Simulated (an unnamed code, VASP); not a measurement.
## Nb16O in VASP and in the unnamed code

The input INCAR:

```
PREC = Accurate ; ENCUT = 520
EDIFF = 1E-7 ; ISMEAR = 1
SIGMA = 0.1 ; LREAL = Auto
LASPH = True ; NELM = 80
ALGO = Normal ; ISIF = 2
LWAVE = False ; LCHARG = False
GGA = PE ; NBANDS = 121
KPAR = 4
```

KPOINTS

```
regular mesh
0
Gamma
  5 5 5
```

File POSCAR:

```
Nb16O
1.0
    6.6171497900      0.0000000000      0.0000000000
    0.0000000000      6.6171497900      0.0000000000
    0.0000000000      0.0000000000      6.6171497900
Nb O
16 1
Direct
    0.0069089000     -0.0063674100     -0.0001845700
    0.2503255600      0.2501367200      0.2488431900
   -0.0002409300      0.0007689300      0.4998169100
    0.2504552100      0.2501319700      0.7507507000
    0.0069126500      0.5066864900     -0.0001464800
    0.2503793200      0.7501477800      0.2542740500
   -0.0002254300      0.4995063800      0.4998644600
    0.2503872500      0.7501440500      0.7453055100
    0.4938615500     -0.0063601300     -0.0002679800
    0.7503105100      0.2501038900      0.2054320900
    0.5010231800      0.0007695200      0.4997198400
    0.7504891600      0.2501867600      0.7941392000
    0.4938653400      0.5066816700     -0.0002236300
    0.7503699000      0.7501050000      0.2488459100
    0.5010276800      0.4995020700      0.4997741900
    0.7503762900      0.7501733900      0.7507502100
    0.7504312600      0.2501590100      0.4997860200
```

Input for the unnamed code:

```yaml
crystal:
  lattice:
    - [6.61714979, 0.0, 0.0]
    - [0.0, 6.61714979, 0.0]
    - [0.0, 0.0, 6.61714979]
  atoms:
    - { symbol: Nb, position: [0.0069089, -0.00636741, -0.00018457] }
    - { symbol: Nb, position: [0.25032556, 0.25013672, 0.24884319] }
    - { symbol: Nb, position: [-0.00024093, 0.00076893, 0.49981691] }
    - { symbol: Nb, position: [0.25045521, 0.25013197, 0.7507507] }
    - { symbol: Nb, position: [0.00691265, 0.50668649, -0.00014648] }
    - { symbol: Nb, position: [0.25037932, 0.75014778, 0.25427405] }
    - { symbol: Nb, position: [-0.00022543, 0.49950638, 0.49986446] }
    - { symbol: Nb, position: [0.25038725, 0.75014405, 0.74530551] }
    - { symbol: Nb, position: [0.49386155, -0.00636013, -0.00026798] }
    - { symbol: Nb, position: [0.75031051, 0.25010389, 0.20543209] }
    - { symbol: Nb, position: [0.50102318, 0.00076952, 0.49971984] }
    - { symbol: Nb, position: [0.75048916, 0.25018676, 0.7941392] }
    - { symbol: Nb, position: [0.49386534, 0.50668167, -0.00022363] }
    - { symbol: Nb, position: [0.7503699, 0.750105, 0.24884591] }
    - { symbol: Nb, position: [0.50102768, 0.49950207, 0.49977419] }
    - { symbol: Nb, position: [0.75037629, 0.75017339, 0.75075021] }
    - { symbol: O, position: [0.75043126, 0.25015901, 0.49978602] }
basis:
  ecutwfc: 420
  xc_grid: 2
hamiltonian:
  xc: pbe
  pseudopotentials: { kind: paw, paw: { folder: soft_1 } }
kpoints:
  mp_grid: { grid: [5, 5, 5] }
scf:
  occupations: { method: methfessel_paxton, width: 0.1 }
  max_iter: 160
output:
  forces: true
  eigenvalues: true
checkpoint:
  write: "../q0.end.mesh.run"
  compress: false
  write_wavefunctions: false
  write_every: 100000
```

Alike in both runs: task single point; functional PBE; k mesh 5 × 5 × 5; occupations methfessel-paxton of order 1, width 0.1 eV; no spin polarisation.

|  | VASP | unnamed code |
| --- | --- | --- |
| version | VASP 6.6.1 | unnamed code |
| potentials or method | VASP PAW PBE potentials, release 64 (Nb_sv, O) | plane-wave PAW DFT |
| plane-wave cutoff (eV) | 520 | 420 |
| valence electrons in the cell | 214 | 214 |

The unnamed code gave:

- rms of the force components (eV/Å): 0.052

Problem. Estimate VASP's values.

Solution. rms of the force components (eV/Å): 0.051.

Atom by atom the forces differ by 0.004 eV/Å (rms over components). With one functional, cell and mesh, what is left measures potentials, basis and numerics.

Cost of the runs:

|  | VASP | unnamed code |
| --- | --- | --- |
| wall time | not given | 51 s |
| run on | 4 cores (one MPI rank each) | 2 threads |
| processor | AMD EPYC 9R45 (Zen 5) | AMD EPYC 7R13 (Zen 3) |
| GPUs | none | 1 NVIDIA H100 GPU |
| launch command | `mpirun -np 4 vasp_std > vasp.out` | not recorded |

Each run was timed once on a shared host, so it is rough. A run may also have computed things that aren't shown. The unnamed code was a development build.
